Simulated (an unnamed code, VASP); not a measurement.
TcN2: VASP beside the unnamed code

```xyz
3
Lattice="0.0000 2.4446 2.4446 2.4446 0.0000 2.4446 2.4446 2.4446 0.0000" Properties=species:S:1:pos:R:3 pbc="T T T"
Tc    0.0000    0.0000    0.0000
N     3.6668    3.6668    3.6668
N     1.2223    1.2223    1.2223
```

Alike in both runs: functional RPBE; k mesh 10 × 10 × 10; occupations fermi-dirac, width 0.05 eV; no spin polarisation.

The unnamed code relaxed the structure, and its values are those at the end. VASP's run is a single point on that final structure, the one shown.

|  | VASP | unnamed code |
| --- | --- | --- |
| version | VASP 6.6.1 | unnamed code |
| potentials or method | VASP PAW PBE potentials, release 64 (Tc_pv, N), cutoff 520 eV | plane waves, PAW |
| valence electrons in the cell | 23 | 25 |

The unnamed code gave:

* pressure (GPa): 0.0

Problem. Estimate VASP's values.

Solution. Pressure (GPa): -0.7.

VASP's potentials were made for PBE, not for RPBE. VASP's potentials hold 23 valence electrons a cell and the unnamed code's 25, so a difference there can come from the potentials and not from the codes.
